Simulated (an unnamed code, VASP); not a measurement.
Given: the input of a run of the unnamed code on Nb.

File input.yaml:

```yaml
crystal:
  lattice:
    - [-1.66395, 1.66395, 1.66395]
    - [1.66395, -1.66395, 1.66395]
    - [1.66395, 1.66395, -1.66395]
  atoms:
    - { symbol: Nb, position: [0.0, 0.0, 0.0], spin: 0.5 }
hamiltonian:
  xc: hse06
  pseudopotentials: { kind: paw }
  dispersion: d3bj
magnetization:
  spin_polarized: true
kpoints:
  mp_grid: { grid: [7, 7, 7] }
scf:
  occupations: { method: gaussian, width: 0.05 }
output:
  forces: true
  stress: true
  eigenvalues: true
```

Potentials or basis: unnamed-code PAW.

Run with:

```console
$ dft run input.yaml --threads 1 --pin off --max-ram 2560MiB --backend cpu --events-out ev --progress --plain --runs-dir out
```

Question: Translate it to VASP 6.6.1. Potentials there: VASP PAW PBE potentials, release 64 (Nb_sv).

Answer: As run (the cutoff follows the program's own potentials):

File POSCAR:

```
Nb
1.0
   -1.6639500000      1.6639500000      1.6639500000
    1.6639500000     -1.6639500000      1.6639500000
    1.6639500000      1.6639500000     -1.6639500000
Nb
1
Direct
    0.0000000000      0.0000000000      0.0000000000
```

INCAR.step1

```
PREC = Accurate ; ENCUT = 400
EDIFF = 1E-5 ; ISMEAR = 0
SIGMA = 0.05 ; LREAL = False
LASPH = True ; NELM = 200
ALGO = Normal ; ISIF = 2
LWAVE = True ; LCHARG = False
ISPIN = 2 ; MAGMOM = 0.5
LORBIT = 11 ; LMAXMIX = 4
GGA = PE ; NBANDS = 16
GGA_COMPAT = False
```

The input INCAR.step2:

```
PREC = Accurate ; ENCUT = 400
EDIFF = 1E-6 ; ISMEAR = 0
SIGMA = 0.05 ; LREAL = False
LASPH = True ; NELM = 200
ALGO = Normal ; ISIF = 2
LWAVE = False ; LCHARG = False
ISPIN = 2 ; MAGMOM = 0.5
LORBIT = 11 ; LMAXMIX = 4
GGA = PE ; LHFCALC = True
HFSCREEN = 0.2079 ; PRECFOCK = Normal
IVDW = 12 ; VDW_S6 = 1.0
VDW_S8 = 2.31 ; VDW_A1 = 0.383
VDW_A2 = 5.685 ; ISTART = 1
NBANDS = 16 ; GGA_COMPAT = False
```

KPOINTS

```
Automatic mesh
0
Gamma
  7 7 7
```

Potentials or basis: VASP PAW PBE potentials, release 64 (Nb_sv).

Command:

```bash
$ cat potpaw_PBE.64/Nb_sv/POTCAR > POTCAR
$ cp INCAR.step1 INCAR
$ mpirun -np 1 vasp_std > vasp.out
$ cp INCAR.step2 INCAR
$ mpirun -np 1 vasp_std > vasp.out
```

Both were run:

|  | VASP | unnamed code | unnamed code less VASP |
| --- | --- | --- | --- |
| gap on the k mesh at the Fermi level (eV) | none | none | - |
| net moment per atom (μB) | 0.38 | 0.38 | -0.001 |
| size of the moment on the site where the two differ most (μB) | 0.23 | 0.24 | +0.016 |

Site moments also hang on the region over which each program counts them. A gap of «none» marks a metal or a gap that the smearing closes.

The k mesh is coarse, so the values compare programs but aren't converged. Noted on the unnamed code's run: the magnetic or orbital state may not be the lowest.

Run times:

|  | unnamed code | VASP |
| --- | --- | --- |
| wall time | 31 s | not given |
| run on | 1 thread | 1 core |
| processor | Arm Neoverse V1 | Intel Xeon Platinum 8259CL (Skylake/Cascade Lake) |
| launch command | `dft run input.yaml --threads 1 --pin off --max-ram 2560MiB --backend cpu --events-out ev --progress --plain --runs-dir out` | `mpirun -np 1 vasp_std > vasp.out` |

Each run was timed once on a shared host, so it is rough. A run may also have computed things that aren't shown. The unnamed code was a development build. These times show the scale of the cost.
